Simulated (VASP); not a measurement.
Wanted: the native input for a VASP 6.6.1 run.

```
Task                   : single point
Functional             : PBE
Potentials or basis    : VASP PAW PBE potentials, release 64 (Cr_pv, O)
Cutoff                 : 520 eV
k mesh                 : 8 × 8 × 12
Occupations            : gaussian, width 0.1 eV
Spin                   : collinear spin, ferromagnetic start
Starting moments       : [1.9, 1.9, 0.0, 0.0, 0.0, 0.0] μB
Dipole correction      : no
Further INCAR settings : ALGO = Normal; EDIFF = 1e-06; NBANDS = 37
```

The structure of CrO2 lies in POSCAR:

```
CrO2
1.0
    4.4443384164      0.0000000000      0.0000000000
    0.0000000000      4.4443384164      0.0000000000
    0.0000000000      0.0000000000      2.9210035269
Cr O
2 4
Direct
    0.0000000000      0.0000000000      0.0000000000
    0.5000000000      0.5000000000      0.5000000000
    0.3035931949      0.3035931949      0.0000000000
    0.1964068051      0.8035931949      0.5000000000
    0.6964068051      0.6964068051      0.0000000000
    0.8035931949      0.1964068051      0.5000000000
```

One way to write it, as run:

INCAR

```
ALGO = Normal
EDIFF = 1E-6
ENCUT = 520
GGA = PE
ISIF = 2
ISMEAR = 0
ISPIN = 2
LASPH = True
LCHARG = False
LMAXMIX = 4
LORBIT = 11
LREAL = False
LWAVE = False
MAGMOM = 1.9 1.9 0 0 0 0
NBANDS = 37
NELM = 150
PREC = Accurate
SIGMA = 0.1
```

KPOINTS

```
k-points
0
Gamma
  8 8 12
```

Potentials or basis: VASP PAW PBE potentials, release 64 (Cr_pv, O).

Command:

```console
$ cat potpaw_PBE.64/Cr_pv/POTCAR potpaw_PBE.64/O/POTCAR > POTCAR
$ mpirun -np 1 vasp_std > vasp.out
```

It gave:

```json
{
 "Pressure": "0.6 GPa",
 "Largest force": "0.021 eV/Å",
 "Band gap on the k mesh": "zero (filled and empty bands overlap)",
 "Net moment": "4.00 μB per cell",
 "Site moments": "Cr +2.10; O -0.08 μB",
 "Valence electrons inside the program's atomic spheres": "Cr 10.83; O 5.03"
}
```

Caveat: semilocal functionals often make such compounds metallic where correlation or magnetic order opens a gap, which also shifts bond lengths; the run started ferromagnetic, and an antiferromagnetic order may lie lower in energy.

Wall time 7.8 min on 1 thread of Intel(R) Xeon(R) Processor (Emerald Rapids), with other jobs on the host, peak memory 0.41 GiB.
